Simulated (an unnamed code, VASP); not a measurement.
**HfB2: VASP beside the unnamed code**

```
CELL_PARAMETERS angstrom
3.13268 0.00000 0.00000
-1.56634 2.71298 0.00000
0.00000 0.00000 3.47921
ATOMIC_POSITIONS crystal
Hf 0.00000 0.00000 0.00000
B 0.33333 0.66667 0.50000
B 0.66667 0.33333 0.50000
```

Alike in both runs: task relaxation of cell and atoms; functional PBE; dispersion D3(BJ); k mesh 18 × 18 × 14; occupations gaussian, width 0.1 eV; no spin polarisation.

|  | VASP | unnamed code |
| --- | --- | --- |
| version | VASP 6.6.1 | unnamed code |
| potentials or method | VASP PAW PBE potentials, release 64 (Hf_pv, B) | scalar-relativistic, plane waves, PAW |
| plane-wave cutoff (eV) | 600 | 420 |
| valence electrons in the cell | 16 | 32 |

The unnamed code gave:

| Item | Value |
| --- | --- |
| gap on the k mesh at the Fermi level, each at its own relaxed structure (eV) | none |
| relaxed volume (Å³/atom) | 9.72 |
| relaxed length of the cell vector where the two differ most in proportion (Å) | 3.123 |

Which values does VASP return?

gap on the k mesh at the Fermi level, each at its own relaxed structure (eV): none; relaxed volume (Å³/atom): 9.71; relaxed length of the cell vector where the two differ most in proportion (Å): 3.120.

A gap of «none» marks a metal or a gap that the smearing closes. VASP's potentials hold 16 valence electrons a cell and the unnamed code's 32, so a difference there can come from the potentials and not from the codes. The unnamed code's warnings: structure snapped to symmetry.

Neither program's run includes spin-orbit coupling.

Run times:

|  | VASP | unnamed code |
| --- | --- | --- |
| wall time | not given | 79 s |
| run on | 1 core | 1 thread |
| processor | Intel Xeon 6975P-C (Granite Rapids) | Arm Neoverse N1 |
| launch command | `mpirun -np 1 vasp_std > vasp.out` | `dft run input.yaml --threads 1 --pin off --max-ram 2048MiB --backend cpu --events-out ev --progress --plain --runs-dir out` |

Each run was timed once on a host shared with other jobs, which can slow it. The unnamed code's time covers its whole relaxation, of 5 steps. The unnamed code was a development build. These times show the scale of the cost.
